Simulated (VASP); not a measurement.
# Zn (P6_3/mmc) in VASP: further runs

Zn is run at these levels: PBE; tasks: single point, relaxation of cell and atoms.

All numbers are computed with VASP 6.6.1; they aren't measurements. Logs are shortened: lines on timing, memory, paths and dates and some standing lists are left out, and cuts for length are marked.

## Step 1: The cell of the first run

The structure is hexagonal, space group P6_3/mmc (No. 194). Conventional cell: a = 2.632 Å, b = 2.632 Å, c = 5.112 Å, α = 90.00°, β = 90.00°, γ = 120.00°. Within 3.5 Å of Zn (site symmetry -6m2) lie 12 Zn at 2.63 to 2.97 Å.

## Step 2: Single point, PBE

INCAR reads:

```
SYSTEM = Zn
  ALGO = Normal
  EDIFF = 1E-7
  ENCUT = 520
  GGA = PE
  ISIF = 2
  ISMEAR = 0
  LASPH = .TRUE.
  LCHARG = .FALSE.
  LREAL = .FALSE.
  LWAVE = .FALSE.
  NBANDS = 19
  NELM = 80
  PREC = Accurate
  SIGMA = 0.1
```

KPOINTS reads:

```
k-points
0
G
  18 18 8
  0 0 0
```

POSCAR reads:

```
Zn
1.0
    2.6323112485      0.0000000000      0.0000000000
   -1.3161556243      2.2796484119      0.0000000000
    0.0000000000      0.0000000000      5.1118931016
Zn
2
Direct
    0.3333333333      0.6666666667      0.2500000000
    0.6666666667      0.3333333333      0.7500000000
```

Potentials or basis: VASP PAW PBE potentials, release 64 (Zn).

The run is started by

```
> cat potpaw_PBE.64/Zn/POTCAR > POTCAR
> mpirun -np 1 vasp_std > vasp.out
```

OUTCAR:

```text
SYSTEM = Zn
   EDIFF = 1E-7
   ENCUT = 520
   GGA = PE
   ISIF = 2
   ISMEAR = 0
   LASPH = .TRUE.
   LREAL = .FALSE.
   NELM = 80
   PREC = Accurate

 ion  position               nearest neighbor table
   1  0.333  0.667  0.250-   2 2.97   2 2.97   2 2.97   2 2.97   2 2.97   2 2.97
   2  0.667  0.333  0.750-   1 2.97   1 2.97   1 2.97   1 2.97   1 2.97   1 2.97

  LATTYP: Found a hexagonal cell.
 ALAT       =     2.6323112485
 C/A-ratio  =     1.9419789755

  Lattice vectors:

 A1 = (   2.6323112485,   0.0000000000,   0.0000000000)
 A2 = (  -1.3161556243,   2.2796484119,   0.0000000000)
 A3 = (   0.0000000000,   0.0000000000,   5.1118931016)

Analysis of symmetry for initial positions (statically):
=====================================================================
 Subroutine PRICEL returns:
 Original cell was already a primitive cell.

 Routine SETGRP: Setting up the symmetry group for a
 hexagonal supercell.

 Subroutine GETGRP returns: Found 24 space group operations
 (whereof 12 operations were pure point group operations)
 out of a pool of 24 trial point group operations.

The static configuration has the point symmetry D_3d.
 The point group associated with its full space group is D_6h.

Analysis of symmetry for dynamics (positions and initial velocities):
=====================================================================
 Subroutine PRICEL returns:
 Original cell was already a primitive cell.

 Routine SETGRP: Setting up the symmetry group for a
 hexagonal supercell.

 Subroutine GETGRP returns: Found 24 space group operations
 (whereof 12 operations were pure point group operations)
 out of a pool of 24 trial point group operations.

The dynamic configuration has the point symmetry D_3d.
 The point group associated with its full space group is D_6h.

 Subroutine INISYM returns: Found 24 space group operations
 (whereof 12 operations are pure point group operations),
 and found     1 'primitive' translations

----------------------------------------------------------------------------------------

                                     Primitive cell

  volume of cell :      30.6752

  direct lattice vectors                    reciprocal lattice vectors
     2.632311249  0.000000000  0.000000000     0.379894285  0.219332068  0.000000000
    -1.316155624  2.279648412  0.000000000     0.000000000  0.438664136  0.000000000
     0.000000000  0.000000000  5.111893102     0.000000000  0.000000000  0.195622244

  length of vectors
     2.632311249  2.632311249  5.111893102     0.438664136  0.438664136  0.195622244

  position of ions in fractional coordinates (direct lattice)
     0.333333333  0.666666667  0.250000000
     0.666666667  0.333333333  0.750000000

  ion indices of the primitive-cell ions
   primitive index   ion index
                 1           1
                 2           2

----------------------------------------------------------------------------------------

 KPOINTS: k-points

Automatic generation of k-mesh.
 Grid dimensions read from file:
 generate k-points for:   18   18    8

 Generating k-lattice:

  Cartesian coordinates                     Fractional coordinates (reciprocal lattice)
     0.021105238  0.012185115  0.000000000     0.055555556  0.000000000  0.000000000
     0.000000000  0.024370230  0.000000000     0.000000000  0.055555556  0.000000000
     0.000000000  0.000000000  0.024452781     0.000000000  0.000000000  0.125000000

  Length of vectors
     0.024370230  0.024370230  0.024452781

  Shift w.r.t. Gamma in fractional coordinates (k-lattice)
     0.000000000  0.000000000  0.000000000

 Subroutine IBZKPT returns following result:
 ===========================================

 Found    185 irreducible k-points:

 Following reciprocal coordinates:
            Coordinates               Weight
  0.000000  0.000000  0.000000      1.000000
  0.055556  0.000000  0.000000      6.000000
  0.111111  0.000000  0.000000      6.000000
  0.166667 -0.000000  0.000000      6.000000
  0.222222 -0.000000  0.000000      6.000000
  0.277778  0.000000  0.000000      6.000000
[... 16 lines left out ...]
  0.333333  0.111111  0.000000     12.000000
  0.388889  0.111111  0.000000     12.000000
 [... further k-points ...]
   k-points           NKPTS =    185   k-points in BZ     NKDIM =    185   number of bands    NBANDS=     19
   number of dos      NEDOS =    301   number of ions     NIONS =      2
   total plane-waves  NPLWV =  16000
   dimension x,y,z NGX =    20 NGY =   20 NGZ =   40
   dimension x,y,z NGXF=    40 NGYF=   40 NGZF=   80
   ions per type =               2
   NGX,Y,Z   is equivalent  to a cutoff of  12.63, 12.63, 13.01 a.u.
   NGXF,Y,Z  is equivalent  to a cutoff of  25.26, 25.26, 26.02 a.u.
 SYSTEM =  Zn
   PREC   = accura    normal or accurate (medium, high low for compatibility)
   ISTART =      0    job   : 0-new  1-cont  2-samecut
   ICHARG =      2    charge: 1-file 2-atom 10-const
   ISPIN  =      1    spin polarized calculation?
   LNONCOLLINEAR =      F non collinear calculations
   LSORBIT =      F    spin-orbit coupling
   LASPH  =      T    aspherical Exc in radial PAW
   ENCUT  =  520.0 eV  38.22 Ry    6.18 a.u.   4.89  4.89  9.50*2*pi/ulx,y,z
   NELM   =     80;   NELMIN=  2; NELMDL= -5     # of ELM steps
   EDIFF  = 0.1E-06   stopping-criterion for ELM
   LREAL  =      F    real-space projection
   EDIFFG = 0.1E-05   stopping-criterion for IOM
   NSW    =      0    number of steps for IOM
   IBRION =     -1    ionic relax: 0-MD 1-quasi-New 2-CG
   NFREE  =      0    steps in history (QN), initial steepest desc. (CG)
   ISIF   =      2    stress and relaxation
   ISYM   =      2    0-nonsym 1-usesym 2-fastsym
   POTIM  = 0.5000    time-step for ionic-motion
   TEBEG  =    0.0;   TEEND  =   0.0 temperature during run
   PSTRESS=    0.0 pullay stress
   NELECT =      24.0000    total number of electrons
   NUPDOWN=      -1.0000    fix difference up-down
   EMIN   =  10.00;   EMAX   =-10.00  energy-range for DOS
   EFERMI =   0.00;   METHOD = LEGACY
   ISMEAR =     0;   SIGMA  =   0.10  broadening in eV -4-tet -1-fermi 0-gaus
   EFERMI_NEDOS =   21; number of points for ismear=-14 and -15
   IALGO  =     38    algorithm
   IMIX   =      4    mixing-type and parameters
     AMIX     =   0.40;   BMIX     =  1.00
     AMIX_MAG =   1.60;   BMIX_MAG =  1.00
  volume/ion in A,a.u.               =      15.34       103.50
  Fermi-wavevector in a.u.,A,eV,Ry     =   1.508515  2.850680 30.961654  2.275617
  Thomas-Fermi vector in A             =   2.618959
   LORBIT       =      0    0 simple, 1 ext, 2 COOP (PROOUT), +10 PAW based schemes
   GGA     = PE    functional components
   LHFCALC =     F    Hartree Fock is set to
   AEXX    =    0.0000 exact exchange contribution
   IVDW    =     0    specifies the selected vdW correction
   LEPSILON=     F    determine dielectric tensor
   LRPA    =     F    only Hartree local field effects (RPA)
 non-spin polarized calculation
 Gauss-broadening in eV      SIGMA  =   0.10
  energy-cutoff  :      520.00
  volume of cell :       30.68
 maximum number of plane-waves:       849
 NGX is ok and might be reduce to    20

 number of electron      23.9999998 magnetization

 Free energy of the ion-electron system (eV)
  ---------------------------------------------------
  ext. energy  EPLUGINS =         0.00000000
  ---------------------------------------------------
  free energy    TOTEN  =        -2.22052460 eV

  energy without entropy =       -2.21903547  energy(sigma->0) =       -2.21978003

 E-fermi :   3.0351     XC(G=0): -11.4959

 val. band max:        3.0279447519   @ k =   0.0556   0.0556   0.2500
 cond. band min:       3.0428384183   @ k =   0.3333   0.1111   0.0000
 fundamental gap:      0.0148936664
 Fermi energy:         3.0351161930

 k-point     1 :       0.0000    0.0000    0.0000
  band No.  band energies     occupation
      1      -7.3031      2.00000
      2      -5.6329      2.00000
      3      -4.9187      2.00000
      4      -4.6450      2.00000
      5      -4.6450      2.00000
      6      -4.6059      2.00000
[... 11 lines left out ...]
     18      22.7999      0.00000
     19      22.8484      0.00000

 k-point     2 :       0.0556    0.0000    0.0000
  band No.  band energies     occupation
      1      -7.2085      2.00000
      2      -5.5882      2.00000
      3      -4.9069      2.00000
      4      -4.6563      2.00000
      5      -4.6223      2.00000
      6      -4.6171      2.00000
[... 11 lines left out ...]
     18      21.7784      0.00000
     19      23.6830      0.00000

 k-point     3 :       0.1111    0.0000    0.0000
  band No.  band energies     occupation
      1      -6.9287      2.00000
      2      -5.4657      2.00000
      3      -4.8766      2.00000
      4      -4.6841      2.00000
      5      -4.6415      2.00000
      6      -4.5563      2.00000
[... 11 lines left out ...]
     18      20.9163      0.00000
     19      22.1744      0.00000

 k-point     4 :       0.1667   -0.0000    0.0000
  band No.  band energies     occupation
      1      -6.4795      2.00000
      2      -5.3072      2.00000
      3      -4.8441      2.00000
      4      -4.7162      2.00000
      5      -4.6333      2.00000
      6      -4.4854      2.00000
[... 407 lines left out ...]
     18      16.7866      0.00000
     19      18.1202      0.00000

 k-point    23 :       0.3333    0.1111    0.0000
  band No.  band energies     occupation
      1      -5.2444      2.00000
      2      -5.1641      2.00000
      3      -5.0241      2.00000
      4      -4.6390      2.00000
      5      -4.5321      2.00000
      6      -4.4445      2.00000
[... 11 lines left out ...]
     18      16.3027      0.00000
     19      17.8046      0.00000

 k-point    24 :       0.3889    0.1111    0.0000
  band No.  band energies     occupation
      1      -5.2868      2.00000
      2      -5.1978      2.00000
      3      -5.0690      2.00000
      4      -4.6670      2.00000
      5      -4.4785      2.00000
      6      -4.4755      2.00000
[... 11 lines left out ...]
     18      16.0027      0.00000
     19      17.5811      0.00000

 [... further k-points ...]

------------------------ aborting loop because EDIFF is reached ----------------------------------------

  FORCE on cell =-STRESS in cart. coord.  units (eV):
  Direction    XX          YY          ZZ          XY          YZ          ZX
  --------------------------------------------------------------------------------------
  -------------------------------------------------------------------------------------
  Total        0.0894030      0.0894030      0.0262818     -0.0000000      0.0000000      0.0000000
  in kB        4.6695560      4.6695560      1.3727104     -0.0000000      0.0000000      0.0000000
  external PRESSURE =       3.5706075 kB  Pullay stress =       0.0000000 kB

 VOLUME and BASIS-vectors are now :
 -----------------------------------------------------------------------------
  energy-cutoff  :      520.00
  volume of cell :       30.68
      direct lattice vectors                 reciprocal lattice vectors
     2.632311249  0.000000000  0.000000000     0.379894285  0.219332068  0.000000000
    -1.316155624  2.279648412  0.000000000     0.000000000  0.438664136  0.000000000
     0.000000000  0.000000000  5.111893102     0.000000000  0.000000000  0.195622244

 POSITION                                       TOTAL-FORCE (eV/Angst)
 -----------------------------------------------------------------------------------
     -0.00000      1.51977      1.27797         0.000000      0.000000      0.000000
      1.31616      0.75988      3.83392        -0.000000     -0.000000      0.000000
 -----------------------------------------------------------------------------------
    total drift:                               -0.000000      0.000000      0.000000

  FREE ENERGIE OF THE ION-ELECTRON SYSTEM (eV)
  ---------------------------------------------------
  free  energy   TOTEN  =        -2.2205245974 eV

  energy  without entropy=       -2.2190354706  energy(sigma->0) =       -2.21978003
```

Wall time 63 s (1 thread of Intel Xeon Platinum 8275CL at 3.00GHz (Skylake/Cascade Lake), shared host); peak memory 0.21 GiB.

Results:

| Quantity | Value |
| --- | --- |
| Free energy | -2.2205 eV |
| Pressure | 0.4 GPa |
| Band gap on the k mesh | zero (bands 12 and 13 overlap by 5.31 eV) |

Levels at points of the mesh, in eV from the Fermi level:
```
           k point  band 8  band 9  band 10  band 11  band 12  band 13  band 14  band 15  band 16  band 17
(0.00, 0.00, 0.00)   -7.25   -7.25    -7.09    -7.09    -3.76    -3.53    12.10    15.94    18.27    18.27
(0.50, 0.00, 0.00)   -7.13   -6.87    -6.86    -2.65    -1.93     2.34     3.58     3.83     5.65    10.75
(0.00, 0.00, 0.50)   -7.62   -7.16    -7.16    -7.16    -7.16     3.76     3.76    19.45    19.45    19.45
(0.50, 0.00, 0.50)   -7.13   -6.86    -6.86    -1.76    -1.76     0.29     0.29     9.54     9.54    12.40
```

## Step 3: Relaxation of cell and atoms, PBE

This run uses another cell than the first one, of 15.21 Å³/atom.

INCAR reads:

```
SYSTEM = Zn
PREC = Accurate
ENCUT = 600
EDIFF = 1E-6
ISMEAR = 0
SIGMA = 0.1
LREAL = .FALSE.
LASPH = .TRUE.
NELM = 80
ALGO = Normal
ISIF = 3
LWAVE = .FALSE.
LCHARG = .FALSE.
GGA = PE
IBRION = 2
NSW = 100
EDIFFG = -0.005
```

KPOINTS reads:

```
Automatic mesh
0
G
  18 18 8
  0 0 0
```

POSCAR reads:

```
Zn
1.0
    2.6647980532      0.0000000000      0.0000000000
   -1.3323990266      2.3077828100      0.0000000000
    0.0000000000      0.0000000000      4.9467000000
Zn
2
Direct
    0.3333333333      0.6666666667      0.2500000000
    0.6666666667      0.3333333333      0.7500000000
```

Potentials or basis: VASP PAW PBE potentials, release 64 (Zn).

The run is started by

```
> cat potpaw_PBE.64/Zn/POTCAR > POTCAR
> mpirun -np 1 vasp_std > vasp.out
```

Wall time 12 min (1 thread of Intel Xeon Platinum 8275CL at 3.00GHz (Skylake/Cascade Lake), shared host); peak memory 0.24 GiB.

Results (log left out):

```
Free energy                           : -2.2201 eV
Relaxed volume                        : 15.40 Å³/atom
Relaxed cell                          : a = 2.637 Å, b = 2.637 Å, c = 5.112 Å, α = 90.00°, β = 90.00°, γ = 120.00°
Space group after relaxing (to 0.1 Å) : P6_3/mmc (No. 194)
Energy gained by relaxing             : 2.3 meV/atom
Ionic steps                           : 22
Pressure after relaxing               : 0.0 GPa
Band gap on the k mesh                : zero (bands 12 and 13 overlap by 5.29 eV)
```

Step by step:
| step | energy change (eV) | largest force (eV/Å) | pressure (GPa) | volume (Å³) |
| --- | --- | --- | --- | --- |
| 1 | 0.0000 | 0.0000 | -0.06 | 30.42 |
| 2 | -0.0005 | 0.0000 | 0.02 | 30.39 |
| 3 | -0.0021 | 0.0000 | 0.54 | 30.31 |
| 4 | -0.0011 | 0.0000 | 1.73 | 30.13 |
| 5 | -0.0028 | 0.0000 | 0.86 | 30.25 |
| 6 | -0.0031 | 0.0000 | 0.92 | 30.29 |
| 7 | -0.0037 | 0.0000 | 0.72 | 30.39 |
| 8 | -0.0039 | 0.0000 | 0.50 | 30.60 |
| 9 | -0.0040 | 0.0000 | 0.74 | 30.50 |
| 10 | -0.0040 | 0.0000 | 0.72 | 30.55 |
| 11 | -0.0044 | 0.0000 | 0.34 | 30.65 |
| 12 | -0.0046 | 0.0000 | 0.08 | 30.76 |
| 13 | -0.0046 | 0.0000 | 0.03 | 30.79 |
| 14 | -0.0046 | 0.0000 | -0.05 | 30.82 |
| 15 | -0.0046 | 0.0000 | -0.06 | 30.81 |
| 16 | -0.0046 | 0.0000 | 0.01 | 30.80 |
| 17 | -0.0046 | 0.0000 | -0.04 | 30.80 |
| 18 | -0.0046 | 0.0000 | 0.08 | 30.79 |
| 19 | -0.0046 | 0.0000 | -0.03 | 30.79 |
| 20 | -0.0046 | 0.0000 | -0.03 | 30.79 |
| 21 | -0.0046 | 0.0000 | -0.02 | 30.79 |
| 22 | -0.0046 | 0.0000 | -0.04 | 30.79 |

Final structure:
```yaml
crystal:
  lattice:
    - [2.63714, 0.00000, 0.00000]
    - [-1.31857, 2.28383, 0.00000]
    - [0.00000, 0.00000, 5.11249]
  atoms:
    - { symbol: Zn, position: [0.33333, 0.66667, 0.25000] }
    - { symbol: Zn, position: [0.66667, 0.33333, 0.75000] }
```

Levels at points of the mesh, in eV from the Fermi level:
```
           k point  band 9  band 10  band 11  band 12  band 13  band 14  band 15  band 16
(0.00, 0.00, 0.00)   -7.26    -7.09    -7.09    -3.75    -3.53    12.11    15.94    18.17
(0.50, 0.00, 0.00)   -6.88    -6.87    -2.66    -1.95     2.33     3.57     3.80     5.63
(0.00, 0.00, 0.50)   -7.17    -7.17    -7.17    -7.17     3.77     3.77    19.35    19.35
(0.50, 0.00, 0.50)   -6.87    -6.87    -1.76    -1.76     0.26     0.26     9.53     9.53
```

PBE usually gives volumes a little too large and moduli too small. Zero-point motion and thermal expansion aren't in these numbers.

The gap in the log of VASP goes by the Fermi energy; the results here count the filled bands.